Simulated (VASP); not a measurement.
Input of a VASP 6.6.1 run:

File INCAR:

```
  ALGO = Normal
  EDIFF = 1E-6
  EDIFFG = -0.005
  ENCUT = 600
  GGA = PE
  IBRION = 2
  ISIF = 3
  ISMEAR = 0
  KPAR = 4
  LASPH = T
  LCHARG = F
  LREAL = F
  LWAVE = F
  NELM = 80
  NSW = 100
  PREC = Accurate
  SIGMA = 0.02
```

The input KPOINTS:

```
k-points
0
Gamma
  12 12 4
```

File POSCAR:

```
HgTe
1.0
    4.7257519305      0.0000000000      0.0000000000
   -2.3628759652      4.0926212238      0.0000000000
    0.0000000000      0.0000000000     10.4156075633
Hg Te
3 3
Direct
    0.3186779316      0.3186779316      0.0000000000
    0.0000000000      0.6813220684      0.6666666667
    0.6813220684      0.0000000000      0.3333333333
    0.4866017020      0.4866017020      0.5000000000
    0.0000000000      0.5133982980      0.1666666667
    0.5133982980      0.0000000000      0.8333333333
```

Potentials or basis: VASP PAW PBE potentials, release 64 (Hg, Te).

Command:

```bash
$ cat potpaw_PBE.64/Hg/POTCAR potpaw_PBE.64/Te/POTCAR > POTCAR
$ mpirun -np 4 vasp_std > vasp.out
```

**Question.** What does it give for the relaxed volume?

**Answer.** 33.69 Å³/atom.

**Question.** Predict the space group after relaxing (to 0.1 Å).

**Answer.** P3_121 (No. 152).

**Question.** Predict the band gap on the k mesh.

**Answer.** 0.58 eV (least direct gap 0.71 eV).

**Question.** Predict the relaxed cell.

**Answer.** a = 4.735 Å, b = 4.735 Å, c = 10.411 Å, α = 90.00°, β = 90.00°, γ = 120.00°.

Forces on the atoms (eV/Å):
```
Hg   0.001  0.002  0.000
Hg   0.001 -0.002  0.000
Hg  -0.003  0.000  0.000
Te   0.000  0.000  0.000
Te   0.000  0.000  0.000
Te   0.000  0.000  0.000
```

Caveat: spin-orbit coupling is left out, which moves the levels of the heavy elements. A k mesh can miss the band edges.

Run time: the PBE cell relaxation behind this (6 atoms in its input) took 5.2 min of wall time on 4 MPI ranks of Intel Xeon 6975P-C (Granite Rapids). The host was shared, so the time is rough.
